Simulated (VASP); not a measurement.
HfNb3O3, 7 atoms in the cell. Symmetry: P4/mmm, No. 123, tetragonal system. The conventional cell has a = 3.188 Å, b = 3.188 Å, c = 8.680 Å, α = 90.00°, β = 90.00°, γ = 90.00°. Within 2.9 Å of Hf (site symmetry 4/mmm) lie 6 O at 2.16 to 2.25 Å. Nb (site symmetry 4/mmm) has 2 O at 2.18 Å and 8 Nb at 2.93 Å within 3.0 Å. Nb (site symmetry 4mm) has 5 O at 2.28 to 2.47 Å and 4 Nb at 2.93 Å within 3.0 Å. Within 2.9 Å of O (site symmetry 4mm) lie 1 Hf at 2.16 Å and 5 Nb at 2.18 to 2.28 Å. O (site symmetry 4/mmm) has 4 Hf at 2.25 Å and 2 Nb at 2.47 Å within 3.0 Å. 

| Quantity | Value |
| --- | --- |
| Program | VASP 6.6.1 |
| Task | single point |
| Functional | PBE |
| Potentials or basis | VASP PAW PBE potentials, release 64 (Hf_pv, Nb_sv, O) |
| Cutoff | 600 eV |
| k mesh | 5 × 5 × 2 |
| Occupations | gaussian, width 0.2 eV |
| Spin | no spin polarisation |
| Dipole correction | no |
| Further INCAR settings | ALGO = Normal; EDIFF = 1e-06; NBANDS = 42 |

Potentials or basis: VASP PAW PBE potentials, release 64 (Hf_pv, Nb_sv, O).

Command:

```bash
$ cat potpaw_PBE.64/Hf_pv/POTCAR potpaw_PBE.64/Nb_sv/POTCAR potpaw_PBE.64/O/POTCAR > POTCAR
$ mpirun -np 1 vasp_std > vasp.out
```

Hardware: 1 thread of Intel Xeon 8481C (shared host).

How long does it take, and how much memory?

Run time: 84 s on 1 thread of Intel Xeon 8481C, on a shared host, peak memory 0.25 GiB. Counts: scf iterations 18, k points 12.
